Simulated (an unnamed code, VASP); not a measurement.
# Two plane-wave programs on Ge

```
Ge
1.0
     3.95099    0.00000    0.00000
    -1.97549    3.42166    0.00000
     0.00000    0.00000   28.00000
Ge
2
Direct
  0.33333 0.66667 0.51138
  0.66667 0.33333 0.48862
```

Alike in both runs: functional LDA; k mesh 12 × 12 × 1; occupations gaussian, width 0.1 eV; no spin polarisation.

The unnamed code relaxed the structure, and its values are those at the end. VASP's run is a single point on that final structure, the one shown.

|  | VASP | unnamed code |
| --- | --- | --- |
| version | VASP 6.6.1 | unnamed code |
| potentials or method | VASP PAW LDA potentials, release 64 (Ge_d), cutoff 520 eV | scalar-relativistic, plane waves, PAW |
| valence electrons in the cell | 28 | 28 |

VASP gave:

```
gap on the k mesh at the Fermi level (eV)  : none
rms of the force components (eV/Å)         : 0.003
work function, face that differs most (eV) : 4.70
```

Q: Which values does the unnamed code return?

A: gap on the k mesh at the Fermi level (eV): none; rms of the force components (eV/Å): 0.001; work function, face that differs most (eV): 4.69.

LDA's correlation is that of Perdew and Zunger in VASP and of Perdew and Wang (1992) in the unnamed code. A gap of «none» marks a metal or a gap that the smearing closes.

Time and hardware:

|  | unnamed code | VASP |
| --- | --- | --- |
| wall time | 37 s | not given |
| run on | 1 thread | 1 core |
| processor | Arm Neoverse V2 | AMD EPYC 7R43 (Zen 3) |
| launch command | `dft run input.yaml --threads 1 --pin off --max-ram 3072MiB --backend cpu --events-out ev --progress --plain --runs-dir out` | `mpirun -np 1 vasp_std > vasp.out` |

Each time is that of a single run on a shared host, so it is rough. The unnamed code's time covers its whole relaxation, of 6 steps. The unnamed code was a development build.
